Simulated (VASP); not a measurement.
Input of a VASP 6.6.1 run:

INCAR

```
SYSTEM = InAsS3
PREC = Accurate ; ENCUT = 500
EDIFF = 1E-6 ; ISMEAR = 0
SIGMA = 0.1 ; LREAL = .False.
LASPH = .True. ; NELM = 120
ALGO = Normal ; ISIF = 2
LWAVE = .False. ; LCHARG = .True.
GGA = PE ; LELF = .True.
LVHAR = .True. ; NBANDS = 26
GGA_COMPAT = .False.
```

KPOINTS

```
regular mesh
0
Gamma
  8 8 8
  0 0 0
```

Contents of POSCAR:

```
InAsS3
1.0
    4.8082601779      0.0000000000      0.0000000000
    0.0000000000      4.8082601779      0.0000000000
    0.0000000000      0.0000000000      4.8082601779
In As S
1 1 3
Direct
    0.5000000000      0.5000000000      0.5000000000
    0.0000000000      0.0000000000      0.0000000000
    0.5000000000      0.0000000000      0.0000000000
    0.0000000000      0.5000000000      0.0000000000
    0.0000000000      0.0000000000      0.5000000000
```

Potentials or basis: VASP PAW PBE potentials, release 64 (In_d, As, S).

Launch:

```sh
$ cat potpaw_PBE.64/In_d/POTCAR potpaw_PBE.64/As/POTCAR potpaw_PBE.64/S/POTCAR > POTCAR
$ mpirun -np 1 vasp_std > vasp.out
```

Predict the pressure.

0.0 GPa.

Predict the band gap on the k mesh.

zero (bands 18 and 19 overlap by 1.31 eV).

Caveat: spin-orbit coupling is left out, which moves the levels of the heavy elements.

Timing: the PBE single point behind this (5 atoms in its input) needed 35 s (wall time) on one MPI rank of Intel Xeon 8481C. The host was shared with other jobs.
